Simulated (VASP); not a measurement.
Write the native input for VASP 6.6.1 that does the following.

| Item | Value |
| --- | --- |
| Task | relaxation of cell and atoms |
| Functional | PBE |
| Potentials or basis | VASP PAW PBE potentials, release 64 (Mg, Cd, Te) |
| Cutoff | 600 eV |
| k mesh | 4 × 4 × 2 |
| Occupations | gaussian, width 0.2 eV |
| Spin | no spin polarisation |
| Dipole correction | no |
| Further INCAR settings | ALGO = Fast; EDIFF = 1e-06; IBRION = 2; EDIFFG = -0.08; NSW = 36; ISIF = 3 |

The structure of Mg3Cd2Te3 lies in POSCAR:

```
Mg3Cd2Te3
1.0
    4.6513891400      0.0000000000      0.0000000000
    0.0000000000      4.6737862800      0.0000000000
    0.0000000000      0.0000000000      9.1487532200
Mg Cd Te
3 2 3
Direct
    0.5000000000      0.5000000000      0.7485539900
    0.5000000000      0.5000000000      0.2514460100
    0.5000000000      0.0000000000      0.0000000000
    0.0000000000      0.0000000000      0.7506060000
    0.0000000000      0.0000000000      0.2493940000
    0.5000000000      0.0000000000      0.5000000000
    0.0000000000      0.5000000000      0.0000000000
    0.0000000000      0.5000000000      0.5000000000
```

The cell was generated, and may not be a known phase.

One way to write it, as run:

INCAR

```
SYSTEM = Mg3Cd2Te3
  ALGO = Fast
  EDIFF = 1E-6
  EDIFFG = -0.08
  ENCUT = 600
  GGA = PE
  IBRION = 2
  ISIF = 3
  ISMEAR = 0
  LASPH = .True.
  LCHARG = .False.
  LREAL = .False.
  LWAVE = .False.
  NELM = 60
  NSW = 36
  PREC = Accurate
  SIGMA = 0.2
```

KPOINTS

```
k-points
0
Gamma
  4 4 2
  0 0 0
```

Potentials or basis: VASP PAW PBE potentials, release 64 (Mg, Cd, Te).

Command:

```console
$ cat potpaw_PBE.64/Mg/POTCAR potpaw_PBE.64/Cd/POTCAR potpaw_PBE.64/Te/POTCAR > POTCAR
$ mpirun -np 1 vasp_std > vasp.out
```

It gave:

| Item | Value |
| --- | --- |
| Relaxed volume | 27.71 Å³/atom |
| Relaxed cell | a = 4.338 Å, b = 6.300 Å, c = 8.112 Å, α = 90.00°, β = 90.00°, γ = 90.00° |
| Space group after relaxing (to 0.1 Å) | Pmmm (No. 47) |
| Energy gained by relaxing | 119.4 meV/atom |
| Ionic steps | 25 |
| Pressure after relaxing | 0.1 GPa |
| Largest force after relaxing | 0.073 eV/Å |
| Band gap on the k mesh | zero (bands 24 and 25 overlap by 1.66 eV) |

Caveat: a cell axis changed by over 15 % at a fixed basis, so the end point is rough; spin-orbit coupling is left out, which moves the levels of the heavy elements; the relaxation stopped at a loose force limit of 0.08 eV/Å, so its end isn't a converged minimum.

Wall time 19 min on 1 thread of AMD EPYC 9R45 96-Core Processor (Zen 5), with other jobs on the host, peak memory 0.44 GiB.
